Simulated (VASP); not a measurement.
A run of VASP 6.6.1 is set up as follows.

INCAR

```
SYSTEM = Al17P16
  PREC = Accurate
  ENCUT = 520
  EDIFF = 1E-6
  ISMEAR = -4
  SIGMA = 0.01
  LREAL = Auto
  LASPH = .TRUE.
  NELM = 80
  ALGO = Normal
  ISIF = 2
  LWAVE = .FALSE.
  LCHARG = .FALSE.
  GGA = PE
  IBRION = 2
  NSW = 65
  EDIFFG = -0.025
  NELECT = 128.0
  KPAR = 2
```

The input KPOINTS:

```
Automatic mesh
0
Gamma
  2 2 2
  0.5 0.5 0.5
```

Contents of POSCAR:

```
Al17P16
1.0
    5.5073398859      5.5073398859     -5.5073398859
   -5.5073398859     -5.5073398859     -5.5073398859
   -5.5073398859      5.5073398859      5.5073398859
Al P
17 16
Direct
    0.2516033926      0.0025707950      0.7535757321
    0.5002117691      0.7501480621      0.7478700785
    0.7268360153      0.4800835972      0.7243105755
    0.7524768668      0.0024858558      0.2525158943
   -0.0021609593      1.0213961053     -0.0010031104
    0.2738182413      0.7515461790      0.0037610782
    0.5001479313      0.4978611684      0.0001948217
    0.7469204946      0.2509939482      0.0002020083
   -0.0007828527      0.2509834862      0.7479951331
    0.4983462925     -0.0029723106      0.4993101996
    0.7469508597      0.7501530251      0.5011962657
   -0.0019932174      0.7525857016      0.2720114986
    0.2514943394      0.5033120331      0.2524217784
    0.4983284312      0.2493029734      0.2470435635
   -0.0008015366      0.4978443165      0.5011631074
    0.2459999772      0.2492289577      0.4992514149
   -0.0003107821      0.7498651587      0.0034261914
    0.2440123504      0.9953007427     -0.0014727280
    0.5147456620      0.7501483246      0.0001961803
    0.7552673458      0.5021165066      0.0016918616
    0.7492068161      0.0001196597      0.5001592931
   -0.0047010934      0.9910039840      0.2438317426
    0.2417702689      0.7490961910      0.2450081145
    0.4992945845      0.5002331330      0.2502309909
    0.7492133343      0.2501892265      0.2502502260
   -0.0007783320      0.2654503743      0.0002547974
    0.4991862847      1.0001314107      0.7501619950
    0.7527966795      0.7518105410      0.7541309164
   -0.0006960972      0.7502179467      0.5158636443
    0.2492154384      0.5001812756      0.5001914128
    0.4838736288      0.2348266014      0.4848384986
    0.0020173697      0.5077344846      0.7585672658
    0.2492322699      0.2501853968      0.7501904884
```

Potentials or basis: VASP PAW PBE potentials, release 64 (Al, P).

Run with:

```sh
$ cat potpaw_PBE.64/Al/POTCAR potpaw_PBE.64/P/POTCAR > POTCAR
$ mpirun -np 4 vasp_std > vasp.out
```

Question: Estimate the energy gained by relaxing.

Answer: 4.3 meV/atom.

The path:
| step | energy change (eV) | largest force (eV/Å) | pressure (GPa) |
| --- | --- | --- | --- |
| 1 | 0.0000 | 1.1072 | -5.90 |
| 2 | -0.1260 | 0.2516 | -5.94 |
| 3 | -0.1263 | 0.2863 | -5.94 |
| 4 | -0.1357 | 0.0744 | -5.95 |
| 5 | -0.1360 | 0.0828 | -5.95 |
| 6 | -0.1382 | 0.0516 | -5.95 |
| 7 | -0.1392 | 0.0654 | -5.96 |
| 8 | -0.1401 | 0.0345 | -5.96 |
| 9 | -0.1401 | 0.0396 | -5.96 |
| 10 | -0.1406 | 0.0174 | -5.97 |

Caveat: the cell carries a net charge on a neutralising background, which shifts energy and pressure; the cell is charged against a uniform background, so pressure and absolute levels hang on convention.

Cost: the PBE relaxation behind this (33 atoms in its input) needed 11 min of wall time on 4 MPI ranks of Intel Xeon Platinum 8559C (Emerald Rapids). The host was shared, so the time is rough.
